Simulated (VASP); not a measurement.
Write the native input for VASP 6.6.1 that does the following.

| Property | Result |
| --- | --- |
| Task | single point |
| Functional | PBE |
| Potentials or basis | VASP PAW PBE potentials, release 64 (Al, N) |
| Cutoff | 600 eV |
| k mesh | 1 × 1 × 2, shifted |
| Occupations | gaussian, width 0.01 eV |
| Spin | no spin polarisation |
| Dipole correction | no |
| Further INCAR settings | ALGO = Normal; EDIFF = 1e-06; NBANDS = 46; ISYM = 0 |

The structure of AlN lies in POSCAR:

```
AlN
1.0
    6.2595139313      0.0000000608      0.0000000000
   -3.1297570200      5.4208980485      0.0000000000
    0.0000000000      0.0000000000      5.0174032550
Al N
8 8
Direct
    0.3333333333      0.1666666667      0.4992353700
    0.1666666667      0.3333333333      0.9992353700
    0.3333333333      0.6666666667      0.4992353700
    0.1666666667      0.8333333333      0.9992353700
    0.8333333333      0.1666666667      0.4992353700
    0.6666666667      0.3333333333      0.9992353700
    0.8333333333      0.6666666667      0.4992353700
    0.6666666667      0.8333333333      0.9992353700
    0.3333333333      0.1666666667      0.8807646300
    0.1666666667      0.3333333333      0.3807646300
    0.3333333333      0.6666666667      0.8807646300
    0.1666666667      0.8333333333      0.3807646300
    0.8333333333      0.1666666667      0.8807646300
    0.6666666667      0.3333333333      0.3807646300
    0.8333333333      0.6666666667      0.8807646300
    0.6666666667      0.8333333333      0.3807646300
```

The input as run:

INCAR

```
ALGO = Normal ; EDIFF = 1E-6
ENCUT = 600 ; GGA = PE
GGA_COMPAT = False ; ISIF = 2
ISMEAR = 0 ; ISYM = 0
LASPH = True ; LCHARG = False
LREAL = False ; LWAVE = False
NBANDS = 46 ; NELM = 120
PREC = Accurate ; SIGMA = 0.01
```

KPOINTS

```
Automatic mesh
0
Gamma
  1 1 2
  0.25 0.25 0.25
```

Potentials or basis: VASP PAW PBE potentials, release 64 (Al, N).

Launch:

```console
$ cat potpaw_PBE.64/Al/POTCAR potpaw_PBE.64/N/POTCAR > POTCAR
$ mpirun -np 1 vasp_std > vasp.out
```

It gave:

The pressure is -0.8 GPa. The largest force is 0.106 eV/Å and the band gap on the k mesh is 5.76 eV.

Caveat: the k points lie up to 0.58 Å⁻¹ apart; a shifted mesh leaves out Γ, where band edges can lie.

Wall time 2.5 min on 1 thread of Intel(R) Xeon(R) Processor (Emerald Rapids) (shared host), peak memory 0.33 GiB.
